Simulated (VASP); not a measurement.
A run of VASP 6.6.1:

Contents of INCAR:

```
SYSTEM = MgSe
  ALGO = Normal
  EDIFF = 1E-6
  ENCUT = 600
  GGA = PS
  GGA_COMPAT = .False.
  ISIF = 2
  ISMEAR = 0
  LASPH = .True.
  LCHARG = .False.
  LREAL = .False.
  LWAVE = .False.
  NBANDS = 11
  NELM = 120
  PREC = Accurate
  SIGMA = 0.02
```

Contents of KPOINTS:

```
k-points
0
Gamma
  6 6 6
  0 0 0
```

POSCAR

```
MgSe
1.0
    0.0185533206      2.9796632940      2.9611099734
    2.9796632940      0.0185533206      2.9611099734
    2.9982166146      2.9982166146      0.0000000000
Mg Se
1 1
Direct
    0.0012030861      0.0012030861     -0.0012030861
    0.2487969139      0.2487969139      0.2512030861
```

Potentials or basis: VASP PAW PBE potentials, release 64 (Mg, Se).

Command:

```console
$ cat potpaw_PBE.64/Mg/POTCAR potpaw_PBE.64/Se/POTCAR > POTCAR
$ mpirun -np 1 vasp_std > vasp.out
```

Hardware: 1 thread of Intel(R) Xeon(R) 6975P-C (Granite Rapids), with other jobs on the host.

Task: Estimate the wall time of this run.

Result: Run time: 15 s on 1 thread of Intel(R) Xeon(R) 6975P-C (Granite Rapids), on a shared host, peak memory 0.22 GiB. Counts: scf iterations 12, k points 46.
